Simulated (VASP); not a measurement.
# C: elastic constants with PBE

Crystal: C.

```xyz
2
Lattice="0.0000 1.7858 1.7858 1.7858 0.0000 1.7858 1.7858 1.7858 0.0000" Properties=species:S:1:pos:R:3 pbc="T T T"
C     0.0000    0.0000    0.0000
C     0.8929    0.8929    0.8929
```

```yaml
Program: VASP 6.6.1
Task: elastic constants
Functional: PBE
Potentials_or_basis: VASP PAW PBE potentials, release 64 (C)
Cutoff: 600 eV
k_mesh: 16 × 16 × 16
Occupations: gaussian, width 0.01 eV
Spin: no spin polarisation
Dipole_correction: no
Ions_in_elastic_constants: relaxed
Further_INCAR_settings: ALGO = Normal; EDIFF = 1e-08; NBANDS = 11; IBRION = 6; POTIM = 0.015; NSW = 1; ISIF = 3
```

```json
{"Elastic constants C11, C12, C44": "1049, 124, 559 GPa", "Voigt bulk modulus": "433 GPa", "Highest phonon frequency at Γ": "1293 cm⁻¹"}
```

Phonon frequencies in cm⁻¹ (negative: imaginary):
| q point | frequencies |
| --- | --- |
| (0.000, 0.000, 0.000) | 0 0 0 1293 1293 1293 |

Elastic tensor in Voigt notation (GPa, in the Cartesian axes of the cell as first typed):
```
1049  124  124    0    0    0
 124 1049  124    0    0    0
 124  124 1049    0    0    0
   0    0    0  559    0    0
   0    0    0    0  559    0
   0    0    0    0    0  559
```

Clamped-ion elastic tensor (GPa):
```
1049  124  124    0    0    0
 124 1049  124    0    0    0
 124  124 1049    0    0    0
   0    0    0  563    0    0
   0    0    0    0  563    0
   0    0    0    0    0  563
```

Wall time 12 min on 1 thread of Intel Xeon 8481C, on a shared host, peak memory 0.36 GiB.
